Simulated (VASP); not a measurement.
A run of VASP 6.6.1 is set up as follows.

Contents of INCAR:

```
SYSTEM = Ba7Ti8O24
PREC = Accurate
ENCUT = 520
EDIFF = 1E-6
ISMEAR = -1
SIGMA = 0.05
LREAL = Auto
LASPH = .TRUE.
NELM = 60
ALGO = Normal
ISIF = 2
LWAVE = .FALSE.
LCHARG = .FALSE.
GGA = CA
NBANDS = 180
```

KPOINTS

```
regular mesh
0
G
  2 2 2
  0 0 0
```

File POSCAR:

```
Ba7Ti8O24
1.0
    7.9682000000      0.0000000000      0.0000000000
    0.0000000000      5.6741000000      5.6916000000
    0.0000000000     -5.6741000000      5.6916000000
Ba Ti O
7 8 24
Direct
    0.0020589343      0.0040209093      0.0030029505
    0.0024312894      0.0044031096      0.5038044243
    0.0021412615      0.5047813813      0.0042431461
    0.0020757511      0.5035633356      0.5034397918
    0.5025756131      0.0045294823      0.0043007236
    0.5017790718      0.0040952358      0.5035302123
    0.5025265430      0.5048835216      0.5039633756
    0.2615382395      0.2662369544      0.2549512879
    0.2610998720      0.2657968776      0.7652244520
    0.2624022991      0.7569707925      0.2564036541
    0.2615507894      0.7555337310      0.7656727839
    0.7527931026      0.2667088037      0.2559856934
    0.7514293065      0.2658397224      0.7652838633
    0.7549691273      0.7583815018      0.2578494350
    0.7528198338      0.7564858570      0.7661539982
   -0.0073355337      0.2470454790      0.2451542539
    0.2474233829      0.2475434353      0.4892901440
    0.2427585904      0.4937574203      0.2513307799
   -0.0071556939      0.2471348517      0.7465952066
    0.2433818177      0.2437821093      0.9930674585
    0.2433944931      0.4936228341      0.7431973922
   -0.0075142441      0.7460253981      0.2454933313
    0.2470123742      0.7460409171      0.4895856202
    0.2470074797      0.9901563176      0.2455051835
   -0.0073451972      0.7456602556      0.7464704282
    0.2427442835      0.7519237957      0.9931837312
    0.2474068171      0.9898180697      0.7470151582
    0.4950712834      0.2424919527      0.2508122149
    0.7465171557      0.2474115298      0.4896443068
    0.7520224141      0.4937792193      0.2516301560
    0.4951283853      0.2432043797      0.7426846497
    0.7519068296      0.2431939641      0.9930492715
    0.7518723175      0.4936195218      0.7426628944
    0.4949056249      0.7517278109      0.2511553854
    0.7468940288      0.7464644656      0.4898184777
    0.7469023117      0.9903647264      0.2459788326
    0.4950382772      0.7513806922      0.7419124064
    0.7520515298      0.7521959854      0.9932622338
    0.7464884165      0.9901393673      0.7468567322
```

Potentials or basis: VASP PAW LDA potentials, release 64 (Ba_sv, Ti_sv, O).

Command:

```bash
$ cat potpaw_LDA.64/Ba_sv/POTCAR potpaw_LDA.64/Ti_sv/POTCAR potpaw_LDA.64/O/POTCAR > POTCAR
$ mpirun -np 1 vasp_std > vasp.out
```

Question: What does it give for the band gap on the k mesh?

Answer: Zero (bands 155 and 156 overlap by 0.47 eV).

Question: Predict the pressure.

Answer: -4.9 GPa.

Question: Estimate the largest force.

Answer: 0.146 eV/Å.

Forces in eV/Å, atoms in the order of the input:
```
Ba  -0.020 -0.005 -0.036
Ba  -0.019 -0.003 -0.037
Ba  -0.017  0.000 -0.041
Ba  -0.021  0.002 -0.035
Ba  -0.022  0.001 -0.042
Ba  -0.019 -0.001 -0.042
Ba  -0.020 -0.004 -0.042
Ti  -0.047 -0.013 -0.103
Ti  -0.043 -0.002 -0.107
Ti  -0.070  0.002 -0.098
Ti  -0.056  0.010 -0.104
Ti  -0.042 -0.011 -0.121
Ti  -0.041  0.007 -0.136
Ti  -0.067  0.005 -0.130
Ti  -0.050  0.006 -0.112
O    0.050 -0.002  0.013
O    0.005 -0.044  0.058
O    0.042  0.075  0.058
O    0.045  0.001  0.008
O    0.030 -0.035  0.077
O    0.030  0.030  0.077
O    0.054  0.001  0.022
O    0.003 -0.044  0.064
O    0.000  0.044  0.063
O    0.049  0.002  0.014
O    0.041 -0.078  0.060
O    0.005  0.049  0.059
O    0.060  0.041  0.023
O    0.007 -0.047  0.057
O   -0.028  0.091  0.056
O    0.044  0.001  0.043
O   -0.012 -0.031  0.097
O   -0.011  0.030  0.095
O    0.077  0.000 -0.030
O    0.010 -0.044  0.070
O    0.010  0.044  0.067
O    0.063 -0.041  0.025
O   -0.028 -0.087  0.053
O    0.006  0.050  0.057
```

Caveat: the k points lie up to 0.39 Å⁻¹ apart; spin-orbit coupling is left out, which moves the levels of the heavy elements; semilocal functionals often make such compounds metallic where correlation or magnetic order opens a gap, which also shifts bond lengths.

The LDA single point behind this (39 atoms in its input) needed 51 min of wall time on one MPI rank of virtual AMD Turin. The host was shared with other jobs.
